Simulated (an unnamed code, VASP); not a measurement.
Two plane-wave programs on ZrTi3O8

Contents of POSCAR:

```
ZrTi3O8
1.0
    5.2919599038     -1.9229502802      0.0386126336
    5.2919599038      1.9229502802      0.0386126336
   -2.7843430999      0.0000000000      7.1413590118
Ti O Zr
3 8 1
Direct
    0.0071895915      0.0071895915      0.0133925032
    0.2487934851      0.2487934851      0.3749863343
   -0.0083999127     -0.0083999127      0.4992926193
    0.4487768329      0.4487768329      0.4747778664
    0.2038482189      0.2038482189      0.1091228114
    0.0389488169      0.0389488169      0.2713889804
    0.7917986590      0.7917986590      0.3957446833
    0.4722211020      0.4722211020      0.9851723885
    0.1973481830      0.1973481830      0.5873331616
    0.0376845522      0.0376845522      0.7636806723
    0.8091032171      0.8091032171      0.9043298863
    0.2526872541      0.2526872541      0.8707780931
```

File INCAR.step1:

```
SYSTEM = ZrTi3O8
PREC = Accurate ; ENCUT = 520
ISMEAR = 0 ; SIGMA = 0.01
LREAL = .False. ; LASPH = .True.
NELM = 60 ; NBANDS = 60
GGA = PE ; ALGO = Normal
EDIFF = 1E-4 ; LWAVE = .True.
LCHARG = .False. ; KPAR = 4
```

INCAR.step2

```
SYSTEM = ZrTi3O8
PREC = Accurate ; ENCUT = 520
EDIFF = 1E-7 ; ISMEAR = 0
SIGMA = 0.01 ; LREAL = .False.
LASPH = .True. ; NELM = 60
ALGO = Normal ; ISIF = 2
LWAVE = .False. ; LCHARG = .False.
METAGGA = R2SCAN ; LMIXTAU = .True.
NBANDS = 60 ; ISTART = 1
KPAR = 4
```

Contents of KPOINTS:

```
Automatic mesh
0
Gamma
  8 8 4
  0 0 0
```

Input for the unnamed code:

```yaml
crystal:
  lattice:
    - [5.2919599038, -1.9229502802, 0.0386126336]
    - [5.2919599038, 1.9229502802, 0.0386126336]
    - [-2.7843430999, 0.0, 7.1413590118]
  atoms:
    - { symbol: Ti, position: [0.0071895915, 0.0071895915, 0.0133925032] }
    - { symbol: Ti, position: [0.2487934851, 0.2487934851, 0.3749863343] }
    - { symbol: O, position: [0.4487768329, 0.4487768329, 0.4747778664] }
    - { symbol: O, position: [0.2038482189, 0.2038482189, 0.1091228114] }
    - { symbol: O, position: [0.0389488169, 0.0389488169, 0.2713889804] }
    - { symbol: O, position: [0.791798659, 0.791798659, 0.3957446833] }
    - { symbol: Ti, position: [-0.0083999127, -0.0083999127, 0.4992926193] }
    - { symbol: Zr, position: [0.2526872541, 0.2526872541, 0.8707780931] }
    - { symbol: O, position: [0.472221102, 0.472221102, 0.9851723885] }
    - { symbol: O, position: [0.197348183, 0.197348183, 0.5873331616] }
    - { symbol: O, position: [0.0376845522, 0.0376845522, 0.7636806723] }
    - { symbol: O, position: [0.8091032171, 0.8091032171, 0.9043298863] }
kpoints:
  mp_grid: { grid: [8, 8, 4] }
  band_path:
    path:
      - [0.0, 0.0, 0.0]
      - [-0.2878123213, 0.2878123213, 0.0]
      - [0.2878123213, 0.7121876787, 0.0]
      - [0.5, 0.5, 0.0]
      - [0.5, 0.5, -0.5]
      - [0.2692009387, 0.7307990613, -0.5]
      - [-0.2692009387, 0.2692009387, -0.5]
      - [0.0, 0.0, -0.5]
      - [0.0, 0.5, -0.5]
      - [0.0, 0.5, 0.0]
      - [0.35, 0.35, 0.0]
    npoints: 1
hamiltonian:
  xc: r2scan
scf:
  occupations: { method: fixed }
  n_extra_bands: 7
output:
  forces: true
  stress: true
  eigenvalues: true
  write_density: true
  write_potential: true
  elf: true
  volumetric_format: npy
```

Alike in both runs: task single point; functional r2SCAN; k mesh 8 × 8 × 4; no spin polarisation.

|  | VASP | unnamed code |
| --- | --- | --- |
| version | VASP 6.6.1 | unnamed code |
| potentials or method | VASP PAW PBE potentials, release 64 (Ti_sv, O, Zr_sv) | plane waves, PAW |
| plane-wave cutoff (eV) | 520 | 500 |
| occupations | gaussian, width 0.01 eV | fixed |
| valence electrons in the cell | 96 | 96 |

The unnamed code gave:

| Item | Value |
| --- | --- |
| gap on the k mesh at the Fermi level (eV) | 2.70 |
| pressure (GPa) | 0.0 |
| rms of the force components (eV/Å) | 0.001 |

Task: What did VASP give for the same quantities?

Result: gap on the k mesh at the Fermi level (eV): 2.71; pressure (GPa): 1.0; rms of the force components (eV/Å): 0.031.

VASP's potentials were made for PBE, not for r2SCAN.

How long it took:

|  | unnamed code | VASP |
| --- | --- | --- |
| wall time | 13 s | not given |
| run on | 2 threads | 4 cores (one MPI rank each) |
| processor | AMD EPYC 7R13 (Zen 3) | virtual AMD Turin |
| GPUs | 1 NVIDIA H100 GPU | none |
| launch command | not recorded | `mpirun -np 4 vasp_std > vasp.out` |

Each run was timed once on a host shared with other jobs, which can slow it. A run may also have computed things that aren't shown. The unnamed code was a development build.
